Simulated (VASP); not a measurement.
# InAs (F-43m) in VASP: single point with PBE

Aim: the single point of InAs with PBE.

Everything below comes from runs of VASP 6.6.1. Logs are shortened: lines on timing, memory, paths and dates and some standing lists are left out, and cuts for length are marked.

## Step 1: The cell of the first run

It takes space group F-43m (No. 216, cubic). The conventional cell has a = 6.187 Å, b = 6.187 Å, c = 6.187 Å, α = 90.00°, β = 90.00°, γ = 90.00°. In (site symmetry -43m) has 4 As at 2.68 Å within 3.5 Å. Within 3.5 Å of As (site symmetry -43m) lie 4 In at 2.68 Å.

## Step 2: Single point, PBE

The input, INCAR:

```
SYSTEM = InAs
PREC = Accurate
ENCUT = 500
EDIFF = 1E-6
ISMEAR = 0
SIGMA = 0.1
LREAL = .FALSE.
LASPH = .TRUE.
NELM = 120
ALGO = Normal
ISIF = 2
LWAVE = .FALSE.
LCHARG = .TRUE.
GGA = PE
LELF = .TRUE.
LVHAR = .TRUE.
NBANDS = 16
GGA_COMPAT = .FALSE.
```

The input, KPOINTS:

```
Automatic mesh
0
G
  12 12 12
  0 0 0
```

The input, POSCAR:

```
InAs
1.0
    0.0000000000      3.0932871637      3.0932871637
    3.0932871637      0.0000000000      3.0932871637
    3.0932871637      3.0932871637      0.0000000000
In As
1 1
Direct
    0.0000000000      0.0000000000      0.0000000000
    0.2500000000      0.2500000000      0.2500000000
```

Potentials or basis: VASP PAW PBE potentials, release 64 (In_d, As).

Command:

```sh
> cat potpaw_PBE.64/In_d/POTCAR potpaw_PBE.64/As/POTCAR > POTCAR
> mpirun -np 1 vasp_std > vasp.out
```

OUTCAR:

```text
SYSTEM = InAs
   PREC = Accurate
   ENCUT = 500
   EDIFF = 1E-6
   ISMEAR = 0
   LREAL = .FALSE.
   LASPH = .TRUE.
   NELM = 120
   ISIF = 2
   GGA = PE

 ion  position               nearest neighbor table
   1  0.000  0.000  0.000-   2 2.68   2 2.68   2 2.68   2 2.68
   2  0.250  0.250  0.250-   1 2.68   1 2.68   1 2.68   1 2.68

  LATTYP: Found a face centered cubic cell.
 ALAT       =     6.1865743274

  Lattice vectors:

 A1 = (   0.0000000000,   3.0932871637,   3.0932871637)
 A2 = (   3.0932871637,   0.0000000000,   3.0932871637)
 A3 = (   3.0932871637,   3.0932871637,   0.0000000000)

Analysis of symmetry for initial positions (statically):
=====================================================================
 Subroutine PRICEL returns:
 Original cell was already a primitive cell.

 Routine SETGRP: Setting up the symmetry group for a
 face centered cubic supercell.

 Subroutine GETGRP returns: Found 24 space group operations
 (whereof 24 operations were pure point group operations)
 out of a pool of 48 trial point group operations.

The static configuration has the point symmetry T_d .

Analysis of symmetry for dynamics (positions and initial velocities):
=====================================================================
 Subroutine PRICEL returns:
 Original cell was already a primitive cell.

 Routine SETGRP: Setting up the symmetry group for a
 face centered cubic supercell.

 Subroutine GETGRP returns: Found 24 space group operations
 (whereof 24 operations were pure point group operations)
 out of a pool of 48 trial point group operations.

The dynamic configuration has the point symmetry T_d .

 Subroutine INISYM returns: Found 24 space group operations
 (whereof 24 operations are pure point group operations),
 and found     1 'primitive' translations

----------------------------------------------------------------------------------------

                                     Primitive cell

  volume of cell :      59.1958

  direct lattice vectors                    reciprocal lattice vectors
     0.000000000  3.093287164  3.093287164    -0.161640344  0.161640344  0.161640344
     3.093287164  0.000000000  3.093287164     0.161640344 -0.161640344  0.161640344
     3.093287164  3.093287164  0.000000000     0.161640344  0.161640344 -0.161640344

  length of vectors
     4.374568659  4.374568659  4.374568659     0.279969288  0.279969288  0.279969288

  position of ions in fractional coordinates (direct lattice)
     0.000000000  0.000000000  0.000000000
     0.250000000  0.250000000  0.250000000

  ion indices of the primitive-cell ions
   primitive index   ion index
                 1           1
                 2           2

----------------------------------------------------------------------------------------

 KPOINTS: Automatic mesh

Automatic generation of k-mesh.
 Grid dimensions read from file:
 generate k-points for:   12   12   12

 Generating k-lattice:

  Cartesian coordinates                     Fractional coordinates (reciprocal lattice)
    -0.013470029  0.013470029  0.013470029     0.083333333  0.000000000  0.000000000
     0.013470029 -0.013470029  0.013470029     0.000000000  0.083333333  0.000000000
     0.013470029  0.013470029 -0.013470029     0.000000000  0.000000000  0.083333333

  Length of vectors
     0.023330774  0.023330774  0.023330774

  Shift w.r.t. Gamma in fractional coordinates (k-lattice)
     0.000000000  0.000000000  0.000000000

 Subroutine IBZKPT returns following result:
 ===========================================

 Found     72 irreducible k-points:

 Following reciprocal coordinates:
            Coordinates               Weight
  0.000000  0.000000  0.000000      1.000000
  0.083333  0.000000  0.000000      8.000000
  0.166667  0.000000  0.000000      8.000000
  0.250000  0.000000  0.000000      8.000000
  0.333333  0.000000  0.000000      8.000000
  0.416667  0.000000  0.000000      8.000000
[... 16 lines left out ...]
  0.500000  0.166667  0.000000     24.000000
 -0.416667  0.166667  0.000000     24.000000
 [... further k-points ...]
   k-points           NKPTS =     72   k-points in BZ     NKDIM =     72   number of bands    NBANDS=     16
   number of dos      NEDOS =    301   number of ions     NIONS =      2
   total plane-waves  NPLWV =  32768
   dimension x,y,z NGX =    32 NGY =   32 NGZ =   32
   dimension x,y,z NGXF=    64 NGYF=   64 NGZF=   64
   ions per type =               1   1
   NGX,Y,Z   is equivalent  to a cutoff of  12.16, 12.16, 12.16 a.u.
   NGXF,Y,Z  is equivalent  to a cutoff of  24.32, 24.32, 24.32 a.u.
 SYSTEM =  InAs
   PREC   = accura    normal or accurate (medium, high low for compatibility)
   ISTART =      0    job   : 0-new  1-cont  2-samecut
   ICHARG =      2    charge: 1-file 2-atom 10-const
   ISPIN  =      1    spin polarized calculation?
   LNONCOLLINEAR =      F non collinear calculations
   LSORBIT =      F    spin-orbit coupling
   LASPH  =      T    aspherical Exc in radial PAW
   ENCUT  =  500.0 eV  36.75 Ry    6.06 a.u.   7.98  7.98  7.98*2*pi/ulx,y,z
   NELM   =    120;   NELMIN=  2; NELMDL= -5     # of ELM steps
   EDIFF  = 0.1E-05   stopping-criterion for ELM
   LREAL  =      F    real-space projection
   EDIFFG = 0.1E-04   stopping-criterion for IOM
   NSW    =      0    number of steps for IOM
   IBRION =     -1    ionic relax: 0-MD 1-quasi-New 2-CG
   NFREE  =      0    steps in history (QN), initial steepest desc. (CG)
   ISIF   =      2    stress and relaxation
   ISYM   =      2    0-nonsym 1-usesym 2-fastsym
   POTIM  = 0.5000    time-step for ionic-motion
   TEBEG  =    0.0;   TEEND  =   0.0 temperature during run
   PSTRESS=    0.0 pullay stress
   NELECT =      18.0000    total number of electrons
   NUPDOWN=      -1.0000    fix difference up-down
   EMIN   =  10.00;   EMAX   =-10.00  energy-range for DOS
   EFERMI =   0.00;   METHOD = LEGACY
   ISMEAR =     0;   SIGMA  =   0.10  broadening in eV -4-tet -1-fermi 0-gaus
   EFERMI_NEDOS =   21; number of points for ismear=-14 and -15
   IALGO  =     38    algorithm
   IMIX   =      4    mixing-type and parameters
     AMIX     =   0.40;   BMIX     =  1.00
     AMIX_MAG =   1.60;   BMIX_MAG =  1.00
  volume/ion in A,a.u.               =      29.60       199.74
  Fermi-wavevector in a.u.,A,eV,Ry     =   1.100868  2.080340 16.489055  1.211911
  Thomas-Fermi vector in A             =   2.237287
   LORBIT       =      0    0 simple, 1 ext, 2 COOP (PROOUT), +10 PAW based schemes
   GGA     = PE    functional components
   LHFCALC =     F    Hartree Fock is set to
   AEXX    =    0.0000 exact exchange contribution
   IVDW    =     0    specifies the selected vdW correction
   LEPSILON=     F    determine dielectric tensor
   LRPA    =     F    only Hartree local field effects (RPA)
 non-spin polarized calculation
 Gauss-broadening in eV      SIGMA  =   0.10
  energy-cutoff  :      500.00
  volume of cell :       59.20
 maximum number of plane-waves:      1524
   NGX = 15   NGY = 15   NGZ = 15

 number of electron      18.0000010 magnetization

 Free energy of the ion-electron system (eV)
  ---------------------------------------------------
  ext. energy  EPLUGINS =         0.00000000
  ---------------------------------------------------
  free energy    TOTEN  =        -7.71979819 eV

  energy without entropy =       -7.71963970  energy(sigma->0) =       -7.71971894

 E-fermi :   3.9053     XC(G=0):  -8.7965

 val. band max:        3.8401169995   @ k =   0.0000   0.0000   0.0000
 cond. band min:       4.4649247481   @ k =   0.0833   0.0000   0.0000
 fundamental gap:      0.6248077486
 Fermi energy:         3.9052805053

 k-point     1 :       0.0000    0.0000    0.0000
  band No.  band energies     occupation
      1     -10.4265      2.00000
      2     -10.4265      2.00000
      3     -10.4265      2.00000
      4     -10.3267      2.00000
      5     -10.3267      2.00000
      6      -7.6012      2.00000
[... 8 lines left out ...]
     15      13.3454      0.00000
     16      13.3454      0.00000

 k-point     2 :       0.0833    0.0000    0.0000
  band No.  band energies     occupation
      1     -10.4332      2.00000
      2     -10.4244      2.00000
      3     -10.4244      2.00000
      4     -10.3268      2.00000
      5     -10.3268      2.00000
      6      -7.5374      2.00000
[... 8 lines left out ...]
     15      12.8254      0.00000
     16      12.8254      0.00000

 k-point     3 :       0.1667    0.0000    0.0000
  band No.  band energies     occupation
      1     -10.4512      2.00000
      2     -10.4189      2.00000
      3     -10.4189      2.00000
      4     -10.3266      2.00000
      5     -10.3266      2.00000
      6      -7.3530      2.00000
[... 8 lines left out ...]
     15      12.3493      0.00000
     16      12.3493      0.00000

 k-point     4 :       0.2500    0.0000    0.0000
  band No.  band energies     occupation
      1     -10.4747      2.00000
      2     -10.4121      2.00000
      3     -10.4121      2.00000
      4     -10.3257      2.00000
      5     -10.3257      2.00000
      6      -7.0718      2.00000
[... 8 lines left out ...]
     15      12.3043      0.00000
     16      12.3043      0.00000
[... 324 lines left out ...]
 k-point    22 :       0.4167    0.1667    0.0000
  band No.  band energies     occupation
      1     -10.5189      2.00000
      2     -10.3972      2.00000
      3     -10.3926      2.00000
      4     -10.3334      2.00000
      5     -10.3175      2.00000
      6      -6.4653      2.00000
[... 8 lines left out ...]
     15      13.7189      0.00000
     16      14.3800      0.00000

 k-point    23 :       0.5000    0.1667    0.0000
  band No.  band energies     occupation
      1     -10.5271      2.00000
      2     -10.3963      2.00000
      3     -10.3911      2.00000
      4     -10.3296      2.00000
      5     -10.3185      2.00000
      6      -6.2383      2.00000
[... 8 lines left out ...]
     15      13.9769      0.00000
     16      14.4428      0.00000

 k-point    24 :      -0.4167    0.1667    0.0000
  band No.  band energies     occupation
      1     -10.5268      2.00000
      2     -10.3967      2.00000
      3     -10.3923      2.00000
      4     -10.3258      2.00000
      5     -10.3217      2.00000
      6      -6.2036      2.00000
[... 8 lines left out ...]
     15      13.3375      0.00000
     16      13.7577      0.00000

 [... further k-points ...]

------------------------ aborting loop because EDIFF is reached ----------------------------------------

  FORCE on cell =-STRESS in cart. coord.  units (eV):
  Direction    XX          YY          ZZ          XY          YZ          ZX
  --------------------------------------------------------------------------------------
  -------------------------------------------------------------------------------------
  Total        0.0153330      0.0153330      0.0153330     -0.0000000      0.0000000      0.0000000
  in kB        0.4149979      0.4149979      0.4149979     -0.0000000      0.0000000      0.0000000
  external PRESSURE =       0.4149979 kB  Pullay stress =       0.0000000 kB

 VOLUME and BASIS-vectors are now :
 -----------------------------------------------------------------------------
  energy-cutoff  :      500.00
  volume of cell :       59.20
      direct lattice vectors                 reciprocal lattice vectors
     0.000000000  3.093287164  3.093287164    -0.161640344  0.161640344  0.161640344
     3.093287164  0.000000000  3.093287164     0.161640344 -0.161640344  0.161640344
     3.093287164  3.093287164  0.000000000     0.161640344  0.161640344 -0.161640344

 POSITION                                       TOTAL-FORCE (eV/Angst)
 -----------------------------------------------------------------------------------
      0.00000      0.00000      0.00000         0.000000      0.000000      0.000000
      1.54664      1.54664      1.54664        -0.000000     -0.000000     -0.000000
 -----------------------------------------------------------------------------------
    total drift:                               -0.000000     -0.000000      0.000000

  FREE ENERGIE OF THE ION-ELECTRON SYSTEM (eV)
  ---------------------------------------------------
  free  energy   TOTEN  =        -7.7197981883 eV

  energy  without entropy=       -7.7196396998  energy(sigma->0) =       -7.71971894
```

It took 26 s on 1 thread of Intel Xeon 8481C, shared host; peak memory 0.22 GiB.

What came out:

| Property | Result |
| --- | --- |
| Free energy | -7.7198 eV |
| Pressure | 0.0 GPa |
| Band gap on the k mesh | zero (filled and empty bands touch) |

Caveat: semilocal functionals underestimate gaps, and a narrow one can read as zero; spin-orbit coupling is left out, which moves the levels of the heavy elements.

The gap in the log of VASP goes by the Fermi energy; the results here count the filled bands.